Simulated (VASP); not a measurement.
Input of a VASP 6.6.1 run:

INCAR

```
PREC = Accurate
ENCUT = 520
EDIFF = 1E-7
ISMEAR = -1
SIGMA = 0.02
LREAL = Auto
LASPH = T
NELM = 60
ALGO = Normal
ISIF = 2
LWAVE = F
LCHARG = F
GGA = PE
IVDW = 12
NBANDS = 63
```

The input KPOINTS:

```
regular mesh
0
Gamma
  1 1 1
```

File POSCAR:

```
H5CF
1.0
    7.6773530000      0.0000000000      0.0000000000
    0.0000000000      7.7287000000      0.0000000000
    0.0000000000      0.0000000000      7.7615290000
C H F
5 25 5
Direct
    0.4002030387      0.0970538383      0.5979878449
    0.1438256128      0.6686894303      0.2785275942
    0.5495513883      0.9646512350      0.1909159909
    0.9498195537      0.2346966501      0.7171267414
    1.0496326012      0.1838730964      0.1879268891
    0.2695720778      0.1321826439      0.5600958265
    0.5023997203      0.1739361083      0.5447766800
    0.4338865231     -0.0297592092      0.5542206954
    0.4083178147      0.0939226519      0.7402407438
    0.1253557053      0.5958052454      0.3942006788
    0.1841780624      0.8010790948      0.3159557865
    0.0262981265      0.6687153079      0.2049467315
    0.2440815213      0.6111894627      0.1967782379
    0.5348848750      1.0803886811      0.2684909120
    0.6453786872      0.8722553599      0.2462787938
    0.5838861389      0.9995083261      0.0628742095
    0.4193242124      0.8940183990      0.1824253958
    1.0926682673      0.2445818831      0.7525450204
    0.8619507270      0.2107987113      0.8237036800
    0.9465501977      0.1252733319      0.6316796600
    0.9044132789      0.3441329072      0.6440870091
    1.0652890391      0.3192386818      0.1447910586
    1.1788959033      0.1310569695      0.2383422132
    0.9945615370      0.1100443800      0.0761963268
    0.9447787538      0.1789692963      0.2884998561
    0.1301750747      0.6247493110      0.7424825701
    0.6468114727      0.5296880459      0.1553946394
    0.8942405019      0.7540466055      0.7724251240
    0.3674183016      0.5720755108      0.8717096850
    0.6137141278      0.7114133037     -0.1299615063
    0.0517105310      0.7040899504      0.6801366071
    0.6035674014      0.4811029022      0.2557099252
    0.7829651704      0.8130862888      0.7665371089
    0.2616005803      0.5220153454      0.8322973476
    0.5648170665      0.6406510797     -0.0392061925
```

Potentials or basis: VASP PAW PBE potentials, release 64 (C, H, F).

Launch:

```console
$ cat potpaw_PBE.64/C/POTCAR potpaw_PBE.64/H/POTCAR potpaw_PBE.64/F/POTCAR > POTCAR
$ mpirun -np 1 vasp_gam > vasp.out
```

Problem. What does it give for the dispersion energy per atom?

Solution. -0.024 eV.

Problem. Estimate the pressure.

Solution. 0.3 GPa.

Problem. Estimate the largest force.

Solution. 2.069 eV/Å.

Problem. What does it give for the band gap on the k mesh?

Solution. 6.53 eV.

Forces on the atoms (eV/Å):
```
C    0.038 -0.430  1.219
C    0.994  0.762 -0.145
C   -1.262 -1.508  0.642
C    1.358 -0.191  0.107
C   -0.230 -0.351  0.123
H   -0.210  0.197 -0.341
H    0.393  1.075 -0.235
H   -0.174 -1.094 -0.317
H    0.003  0.222 -0.244
H   -0.048 -0.592  0.562
H   -0.257 -0.340 -0.234
H   -0.961  0.241 -0.384
H    0.243 -0.116  0.166
H    0.066  0.172  0.214
H   -0.251  0.492 -0.131
H    0.499  0.299 -1.042
H    1.084  0.656  0.203
H   -1.293  0.302  0.149
H    0.052 -0.027  0.435
H   -0.294 -0.687 -0.448
H   -0.014  0.684 -0.258
H    0.071 -0.299  0.189
H   -1.286  0.389 -0.556
H    0.695  0.145  0.563
H    0.758  0.088 -0.305
H   -0.021  0.344 -0.264
H    0.187  0.427 -0.787
H    0.228  0.083 -0.622
H    0.597  0.207  0.375
H    0.802  0.181  0.097
F    0.514 -0.474  0.377
F   -0.208 -0.526  0.960
F   -1.242  0.096  0.633
F   -0.271 -0.368 -0.054
F   -0.559 -0.062 -0.647
```

Caveat: the k points lie up to 0.82 Å⁻¹ apart; the atoms stand as in a frame of molecular dynamics.

Run time: the PBE+D3(BJ) single point behind this (35 atoms in its input) needed 44 s (wall time) on one MPI rank of Intel Xeon 8481C. The host was shared with other jobs, which can slow a run.
